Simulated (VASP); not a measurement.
TiAl, 2 atoms in the cell. The typed cell holds 2 atoms: a = 4.013 Å, b = 4.013 Å, c = 2.813 Å, α = 90.00°, β = 135.56°, γ = 90.00°. 

- Program: VASP 6.6.1
- Task: single point
- Functional: PBEsol
- Potentials or basis: VASP PAW PBE potentials, release 64 (Ti_sv, Al)
- Cutoff: 520 eV
- k mesh: 9 × 9 × 17
- Occupations: gaussian, width 0.1 eV
- Spin: no spin polarisation
- Dipole correction: no
- Further INCAR settings: ALGO = Fast; EDIFF = 1e-07; NBANDS = 14; ISYM = 0

Potentials or basis: VASP PAW PBE potentials, release 64 (Ti_sv, Al).

Launch:

```sh
$ cat potpaw_PBE.64/Ti_sv/POTCAR potpaw_PBE.64/Al/POTCAR > POTCAR
$ mpirun -np 1 vasp_std > vasp.out
```

Hardware: 1 thread of AMD EPYC 9R45 96-Core Processor (Zen 5), with other jobs on the host.

Question: Estimate the wall time of this run.

Answer: It took 7.1 min on 1 thread of AMD EPYC 9R45 96-Core Processor (Zen 5), with other jobs on the host, peak memory 0.39 GiB. Counts: scf iterations 31, k points 689.
